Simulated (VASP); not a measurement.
# CsI (Fm-3m) in VASP: single point with PBE

Aim: the single point of CsI with PBE.

All numbers are computed with VASP 6.6.1; they aren't measurements. Logs are shortened: lines on timing, memory, paths and dates and some standing lists are left out, and cuts for length are marked.

## (1) The cell of the first run

The structure is cubic, space group Fm-3m (No. 225). Conventional cell: a = 8.062 Å, b = 8.062 Å, c = 8.062 Å, α = 90.00°, β = 90.00°, γ = 90.00°. Cs (site symmetry m-3m) has 6 I at 4.03 Å within 5.3 Å. I (site symmetry m-3m) has 6 Cs at 4.03 Å within 5.3 Å.

## (2) Single point, PBE

Contents of INCAR:

```
SYSTEM = CsI
PREC = Accurate
ENCUT = 500
EDIFF = 1E-6
ISMEAR = 0
SIGMA = 0.1
LREAL = .False.
LASPH = .True.
NELM = 120
ALGO = Normal
ISIF = 2
LWAVE = .False.
LCHARG = .False.
GGA = PE
NBANDS = 15
GGA_COMPAT = .False.
```

Contents of KPOINTS:

```
regular mesh
0
Gamma
  4 4 4
  0 0 0
```

Contents of POSCAR:

```
CsI
1.0
    0.0000000000      4.0311377257      4.0311377257
    4.0311377257      0.0000000000      4.0311377257
    4.0311377257      4.0311377257      0.0000000000
Cs I
1 1
Direct
    0.0000000000      0.0000000000      0.0000000000
    0.5000000000      0.5000000000      0.5000000000
```

Potentials or basis: VASP PAW PBE potentials, release 64 (Cs_sv, I).

The run is started by

```console
$ cat potpaw_PBE.64/Cs_sv/POTCAR potpaw_PBE.64/I/POTCAR > POTCAR
$ mpirun -np 1 vasp_std > vasp.out
```

OUTCAR:

```text
SYSTEM = CsI
   PREC = Accurate
   ENCUT = 500
   EDIFF = 1E-6
   ISMEAR = 0
   LREAL = .False.
   LASPH = .True.
   NELM = 120
   ISIF = 2
   GGA = PE

 ion  position               nearest neighbor table
   1  0.000  0.000  0.000-
   2  0.500  0.500  0.500-

  LATTYP: Found a face centered cubic cell.
 ALAT       =     8.0622754514

  Lattice vectors:

 A1 = (   0.0000000000,   4.0311377257,   4.0311377257)
 A2 = (   4.0311377257,   0.0000000000,   4.0311377257)
 A3 = (   4.0311377257,   4.0311377257,   0.0000000000)

Analysis of symmetry for initial positions (statically):
=====================================================================
 Subroutine PRICEL returns:
 Original cell was already a primitive cell.

 Routine SETGRP: Setting up the symmetry group for a
 face centered cubic supercell.

 Subroutine GETGRP returns: Found 48 space group operations
 (whereof 48 operations were pure point group operations)
 out of a pool of 48 trial point group operations.

The static configuration has the point symmetry O_h .

Analysis of symmetry for dynamics (positions and initial velocities):
=====================================================================
 Subroutine PRICEL returns:
 Original cell was already a primitive cell.

 Routine SETGRP: Setting up the symmetry group for a
 face centered cubic supercell.

 Subroutine GETGRP returns: Found 48 space group operations
 (whereof 48 operations were pure point group operations)
 out of a pool of 48 trial point group operations.

The dynamic configuration has the point symmetry O_h .

 Subroutine INISYM returns: Found 48 space group operations
 (whereof 48 operations are pure point group operations),
 and found     1 'primitive' translations

----------------------------------------------------------------------------------------

                                     Primitive cell

  volume of cell :     131.0126

  direct lattice vectors                    reciprocal lattice vectors
     0.000000000  4.031137726  4.031137726    -0.124034462  0.124034462  0.124034462
     4.031137726  0.000000000  4.031137726     0.124034462 -0.124034462  0.124034462
     4.031137726  4.031137726  0.000000000     0.124034462  0.124034462 -0.124034462

  length of vectors
     5.700889643  5.700889643  5.700889643     0.214833990  0.214833990  0.214833990

  position of ions in fractional coordinates (direct lattice)
     0.000000000  0.000000000  0.000000000
     0.500000000  0.500000000  0.500000000

  ion indices of the primitive-cell ions
   primitive index   ion index
                 1           1
                 2           2

----------------------------------------------------------------------------------------

 KPOINTS: regular mesh

Automatic generation of k-mesh.
 Grid dimensions read from file:
 generate k-points for:    4    4    4

 Generating k-lattice:

  Cartesian coordinates                     Fractional coordinates (reciprocal lattice)
    -0.031008616  0.031008616  0.031008616     0.250000000  0.000000000  0.000000000
     0.031008616 -0.031008616  0.031008616     0.000000000  0.250000000  0.000000000
     0.031008616  0.031008616 -0.031008616     0.000000000  0.000000000  0.250000000

  Length of vectors
     0.053708498  0.053708498  0.053708498

  Shift w.r.t. Gamma in fractional coordinates (k-lattice)
     0.000000000  0.000000000  0.000000000

 Subroutine IBZKPT returns following result:
 ===========================================

 Found      8 irreducible k-points:

 Following reciprocal coordinates:
            Coordinates               Weight
  0.000000  0.000000  0.000000      1.000000
  0.250000  0.000000  0.000000      8.000000
  0.500000  0.000000  0.000000      4.000000
  0.250000  0.250000  0.000000      6.000000
  0.500000  0.250000  0.000000     24.000000
 -0.250000  0.250000  0.000000     12.000000
  0.500000  0.500000  0.000000      3.000000
 -0.250000  0.500000  0.250000      6.000000
   k-points           NKPTS =      8   k-points in BZ     NKDIM =      8   number of bands    NBANDS=     15
   number of dos      NEDOS =    301   number of ions     NIONS =      2
   total plane-waves  NPLWV =  74088
   dimension x,y,z NGX =    42 NGY =   42 NGZ =   42
   dimension x,y,z NGXF=    84 NGYF=   84 NGZF=   84
   ions per type =               1   1
   NGX,Y,Z   is equivalent  to a cutoff of  12.25, 12.25, 12.25 a.u.
   NGXF,Y,Z  is equivalent  to a cutoff of  24.50, 24.50, 24.50 a.u.
 SYSTEM =  CsI
   PREC   = accura    normal or accurate (medium, high low for compatibility)
   ISTART =      0    job   : 0-new  1-cont  2-samecut
   ICHARG =      2    charge: 1-file 2-atom 10-const
   ISPIN  =      1    spin polarized calculation?
   LNONCOLLINEAR =      F non collinear calculations
   LSORBIT =      F    spin-orbit coupling
   LASPH  =      T    aspherical Exc in radial PAW
   ENCUT  =  500.0 eV  36.75 Ry    6.06 a.u.  10.39 10.39 10.39*2*pi/ulx,y,z
   NELM   =    120;   NELMIN=  2; NELMDL= -5     # of ELM steps
   EDIFF  = 0.1E-05   stopping-criterion for ELM
   LREAL  =      F    real-space projection
   EDIFFG = 0.1E-04   stopping-criterion for IOM
   NSW    =      0    number of steps for IOM
   IBRION =     -1    ionic relax: 0-MD 1-quasi-New 2-CG
   NFREE  =      0    steps in history (QN), initial steepest desc. (CG)
   ISIF   =      2    stress and relaxation
   ISYM   =      2    0-nonsym 1-usesym 2-fastsym
   POTIM  = 0.5000    time-step for ionic-motion
   TEBEG  =    0.0;   TEEND  =   0.0 temperature during run
   PSTRESS=    0.0 pullay stress
   NELECT =      16.0000    total number of electrons
   NUPDOWN=      -1.0000    fix difference up-down
   EMIN   =  10.00;   EMAX   =-10.00  energy-range for DOS
   EFERMI =   0.00;   METHOD = LEGACY
   ISMEAR =     0;   SIGMA  =   0.10  broadening in eV -4-tet -1-fermi 0-gaus
   EFERMI_NEDOS =   21; number of points for ismear=-14 and -15
   IALGO  =     38    algorithm
   IMIX   =      4    mixing-type and parameters
     AMIX     =   0.40;   BMIX     =  1.00
     AMIX_MAG =   1.60;   BMIX_MAG =  1.00
  volume/ion in A,a.u.               =      65.51       442.06
  Fermi-wavevector in a.u.,A,eV,Ry     =   0.812227  1.534886  8.975927  0.659712
  Thomas-Fermi vector in A             =   1.921731
   LORBIT       =      0    0 simple, 1 ext, 2 COOP (PROOUT), +10 PAW based schemes
   GGA     = PE    functional components
   LHFCALC =     F    Hartree Fock is set to
   AEXX    =    0.0000 exact exchange contribution
   IVDW    =     0    specifies the selected vdW correction
   LEPSILON=     F    determine dielectric tensor
   LRPA    =     F    only Hartree local field effects (RPA)
 non-spin polarized calculation
 Gauss-broadening in eV      SIGMA  =   0.10
  energy-cutoff  :      500.00
  volume of cell :      131.01
 maximum number of plane-waves:      3383
 NGX is ok and might be reduce to    42
   NGX = 21   NGY = 21   NGZ = 21

 number of electron      15.9999999 magnetization

 Free energy of the ion-electron system (eV)
  ---------------------------------------------------
  ext. energy  EPLUGINS =         0.00000000
  ---------------------------------------------------
  free energy    TOTEN  =        -5.49122189 eV

  energy without entropy =       -5.49122189  energy(sigma->0) =       -5.49122189

 E-fermi :  -0.6548     XC(G=0):  -6.3704

 val. band max:       -1.1378842169   @ k =   0.0000   0.0000   0.0000
 cond. band min:       2.5690796174   @ k =   0.0000   0.0000   0.0000
 fundamental gap:      3.7069638344
 Fermi energy:        -0.6548060633

 k-point     1 :       0.0000    0.0000    0.0000
  band No.  band energies     occupation
      1     -21.3003      2.00000
      2     -11.2546      2.00000
      3      -8.0850      2.00000
      4      -8.0850      2.00000
      5      -8.0850      2.00000
      6      -1.1379      2.00000
      7      -1.1379      2.00000
      8      -1.1379      2.00000
      9       2.5691      0.00000
     10       4.5117      0.00000
     11       4.5117      0.00000
     12       4.5117      0.00000
     13       5.0076      0.00000
     14       5.0076      0.00000
     15       7.5538      0.00000

 k-point     2 :       0.2500    0.0000    0.0000
  band No.  band energies     occupation
      1     -21.2981      2.00000
      2     -11.2657      2.00000
      3      -8.0869      2.00000
      4      -8.0869      2.00000
      5      -8.0741      2.00000
      6      -1.4976      2.00000
      7      -1.2702      2.00000
      8      -1.2702      2.00000
      9       3.5212      0.00000
     10       4.5127      0.00000
     11       5.0196      0.00000
     12       5.0196      0.00000
     13       5.6816      0.00000
     14       5.6816      0.00000
     15       8.2729      0.00000

 k-point     3 :       0.5000    0.0000    0.0000
  band No.  band energies     occupation
      1     -21.2960      2.00000
      2     -11.2767      2.00000
      3      -8.0887      2.00000
      4      -8.0887      2.00000
      5      -8.0635      2.00000
      6      -1.7814      2.00000
      7      -1.3918      2.00000
      8      -1.3918      2.00000
      9       4.5359      0.00000
     10       4.9555      0.00000
     11       5.9819      0.00000
     12       5.9819      0.00000
     13       6.8666      0.00000
     14       6.8666      0.00000
     15       7.0927      0.00000
[... 55 lines left out ...]
 k-point     7 :       0.5000    0.5000    0.0000
  band No.  band energies     occupation
      1     -21.2948      2.00000
      2     -11.2300      2.00000
      3      -8.1896      2.00000
      4      -8.1273      2.00000
      5      -8.1273      2.00000
      6      -1.4254      2.00000
      7      -1.2362      2.00000
      8      -1.2362      2.00000
      9       3.4275      0.00000
     10       4.4492      0.00000
     11       5.6929      0.00000
     12       5.9021      0.00000
     13       6.3550      0.00000
     14       6.8554      0.00000
     15       6.8554      0.00000

 k-point     8 :      -0.2500    0.5000    0.2500
  band No.  band energies     occupation
      1     -21.2948      2.00000
      2     -11.2435      2.00000
      3      -8.1584      2.00000
      4      -8.1584      2.00000
      5      -8.0762      2.00000
      6      -1.4763      2.00000
      7      -1.3493      2.00000
      8      -1.3493      2.00000
      9       4.5053      0.00000
     10       4.5053      0.00000
     11       5.2605      0.00000
     12       5.3712      0.00000
     13       6.8748      0.00000
     14       7.0318      0.00000
     15       7.4091      0.00000

------------------------ aborting loop because EDIFF is reached ----------------------------------------

  FORCE on cell =-STRESS in cart. coord.  units (eV):
  Direction    XX          YY          ZZ          XY          YZ          ZX
  --------------------------------------------------------------------------------------
  -------------------------------------------------------------------------------------
  Total       -0.4208619     -0.4208619     -0.4208619     -0.0000000     -0.0000000     -0.0000000
  in kB       -5.1468001     -5.1468001     -5.1468001     -0.0000000     -0.0000000     -0.0000000
  external PRESSURE =      -5.1468001 kB  Pullay stress =       0.0000000 kB

 VOLUME and BASIS-vectors are now :
 -----------------------------------------------------------------------------
  energy-cutoff  :      500.00
  volume of cell :      131.01
      direct lattice vectors                 reciprocal lattice vectors
     0.000000000  4.031137726  4.031137726    -0.124034462  0.124034462  0.124034462
     4.031137726  0.000000000  4.031137726     0.124034462 -0.124034462  0.124034462
     4.031137726  4.031137726  0.000000000     0.124034462  0.124034462 -0.124034462

 POSITION                                       TOTAL-FORCE (eV/Angst)
 -----------------------------------------------------------------------------------
      0.00000      0.00000      0.00000         0.000000      0.000000      0.000000
      4.03114      4.03114      4.03114        -0.000000     -0.000000     -0.000000
 -----------------------------------------------------------------------------------
    total drift:                               -0.000000     -0.000000     -0.000000

  FREE ENERGIE OF THE ION-ELECTRON SYSTEM (eV)
  ---------------------------------------------------
  free  energy   TOTEN  =        -5.4912218890 eV

  energy  without entropy=       -5.4912218890  energy(sigma->0) =       -5.49122189
```

It took 15 s on 1 thread of Intel Xeon Platinum 8488C (Sapphire Rapids), shared host; peak memory 0.25 GiB.

What came out:

| Item | Value |
| --- | --- |
| Free energy | -5.4912 eV |
| Pressure | -0.5 GPa |
| Band gap on the k mesh | 3.71 eV |

Caveat: spin-orbit coupling is left out, which moves the levels of the heavy elements.
